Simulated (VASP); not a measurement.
Set up this calculation in VASP 6.6.1, as the native input.

- Task: single point
- Functional: r2SCAN
- Potentials or basis: VASP PAW PBE potentials, release 64 (Ir_sv_GW)
- Cutoff: 620 eV
- k mesh: 10 × 10 × 13
- Occupations: fermi-dirac, width 0.1 eV
- Spin: no spin polarisation
- Dipole correction: no
- Further INCAR settings: ALGO = Normal; EDIFF = 1e-06; NBANDS = 32

The system is Ir.

```
CELL_PARAMETERS angstrom
4.16716 0.00000 0.00000
-2.08358 3.60887 0.00000
0.00000 0.00000 2.57366
ATOMIC_POSITIONS crystal
Ir 0.00000 0.00000 0.00000
Ir 0.33333 0.66667 0.50000
Ir 0.66667 0.33333 0.50000
```

This isn't the form of Ir at room conditions, which is fcc.

The input as run:

POSCAR

```
Ir
1.0
    4.1671614619      0.0000000000      0.0000000000
   -2.0835807309      3.6088676877      0.0000000000
    0.0000000000      0.0000000000      2.5736603228
Ir
3
Direct
    1.0000000000      1.0000000000      0.0000000000
    0.3333333333      0.6666666667      0.5000000000
    0.6666666667      0.3333333333      0.5000000000
```

INCAR.step1

```
PREC     = Accurate       # precision mode
ENCUT    = 620            # plane-wave cutoff, eV
ISMEAR   = -1             # smearing method
SIGMA    = 0.1            # smearing width, eV
LREAL    = False          # projectors in reciprocal space
LASPH    = True           # aspherical terms in the spheres
NELM     = 120            # most SCF steps
NBANDS   = 32             # bands
GGA      = PE             # functional
ALGO     = Normal         # electronic algorithm
EDIFF    = 1E-5           # SCF threshold, eV
LWAVE    = True           # write WAVECAR
LCHARG   = False          # write CHGCAR
GGA_COMPAT= False
```

INCAR.step2

```
PREC     = Accurate       # precision mode
ENCUT    = 620            # plane-wave cutoff, eV
EDIFF    = 1E-6           # SCF threshold, eV
ISMEAR   = -1             # smearing method
SIGMA    = 0.1            # smearing width, eV
LREAL    = False          # projectors in reciprocal space
LASPH    = True           # aspherical terms in the spheres
NELM     = 120            # most SCF steps
ALGO     = Normal         # electronic algorithm
ISIF     = 2              # what is computed and relaxed
LWAVE    = False          # write WAVECAR
LCHARG   = False          # write CHGCAR
METAGGA  = R2SCAN         # meta-GGA
LMIXTAU  = True         
NBANDS   = 32             # bands
ISTART   = 1            
GGA_COMPAT= False
```

KPOINTS

```
Automatic mesh
0
Gamma
  10 10 13
```

Potentials or basis: VASP PAW PBE potentials, release 64 (Ir_sv_GW).

The run is started by

```bash
$ cat potpaw_PBE.64/Ir_sv_GW/POTCAR > POTCAR
$ cp INCAR.step1 INCAR
$ mpirun -np 1 vasp_std > vasp.out
$ cp INCAR.step2 INCAR
$ mpirun -np 1 vasp_std > vasp.out
```

It gave:

The pressure is 60.4 GPa. The band gap on the k mesh is zero (an odd number of electrons rules out a gap without spin polarisation).

Caveat: the stress differs along the axes, from 55 to 63 GPa; the PAW data sets were made with another functional, which shifts forces and pressure a little; spin-orbit coupling is left out, which moves the levels of the heavy elements.

Run time: 5.1 min on 1 thread of Intel(R) Xeon(R) Platinum 8488C (Sapphire Rapids), with other jobs on the host, peak memory 0.27 GiB.
